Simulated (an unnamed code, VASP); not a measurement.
# C: VASP beside the unnamed code

INCAR

```
SYSTEM = C
ALGO = Normal
EDIFF = 1E-6
ENCUT = 600
GGA = PS
GGA_COMPAT = .False.
ISIF = 2
ISMEAR = 0
LASPH = .True.
LCHARG = .False.
LREAL = .False.
LWAVE = .False.
NBANDS = 11
NELM = 120
PREC = Accurate
SIGMA = 0.1
```

Contents of KPOINTS:

```
k-points
0
Gamma
  16 16 4
  0 0 0
```

POSCAR

```
C
1.0
    2.5331219734     -0.0026772255     -0.0075404424
   -1.2688795320      2.2258019997      0.0075139273
   -0.0261680763      0.0150018939      8.9233992615
C
2
Direct
    0.3242302396      0.6528168650     -0.0002100002
    0.6757697604      0.3471831350      0.0002100002
```

Input for the unnamed code:

```yaml
crystal:
  lattice:
    - [2.5331219734, -0.0026772255, -0.0075404424]
    - [-1.268879532, 2.2258019997, 0.0075139273]
    - [-0.0261680763, 0.0150018939, 8.9233992615]
  atoms:
    - { symbol: C, position: [0.3242302396, 0.652816865, -0.0002100002] }
    - { symbol: C, position: [0.6757697604, 0.347183135, 0.0002100002] }
basis:
  ecutwfc: 420
kpoints:
  mp_grid: { grid: [16, 16, 4] }
hamiltonian:
  xc: pbesol
scf:
  occupations: { method: gaussian, width: 0.1 }
output:
  forces: true
  stress: true
  eigenvalues: true
```

Change from the starting cell: all atoms moved at random, cell strained at random.

Alike in both runs: task single point; functional PBEsol; k mesh 16 × 16 × 4; occupations gaussian, width 0.1 eV; no spin polarisation.

|  | VASP | unnamed code |
| --- | --- | --- |
| version | VASP 6.6.1 | unnamed code |
| potentials or method | VASP PAW PBE potentials, release 64 (C) | scalar-relativistic, plane waves, PAW |
| plane-wave cutoff (eV) | 600 | 420 |
| valence electrons in the cell | 8 | 8 |

VASP gave:

| Quantity | Value |
| --- | --- |
| gap on the k mesh at the Fermi level (eV) | 0.37 |
| least direct gap on the mesh (eV) | 0.37 |
| rms of the force components (eV/Å) | 1.445 |

Task: What did the unnamed code give for the same quantities?

Result: gap on the k mesh at the Fermi level (eV): 0.37; least direct gap on the mesh (eV): 0.37; rms of the force components (eV/Å): 1.433.

VASP's potentials were made for PBE, not for PBEsol. Atom by atom the forces differ by 0.012 eV/Å (rms over components). With one functional, cell and mesh, what is left measures potentials, basis and numerics.

How long it took:

- unnamed code: 22 s of wall time on 1 thread (processor not recorded), started by `dft run input.yaml --threads 1 --pin off --max-ram 1331MiB --backend cpu --events-out ev --progress --plain --runs-dir out`.

Each run was timed once on a shared host, so it is rough. A run may also have computed things that aren't shown. The unnamed code was a development build. These times show the scale of the cost.
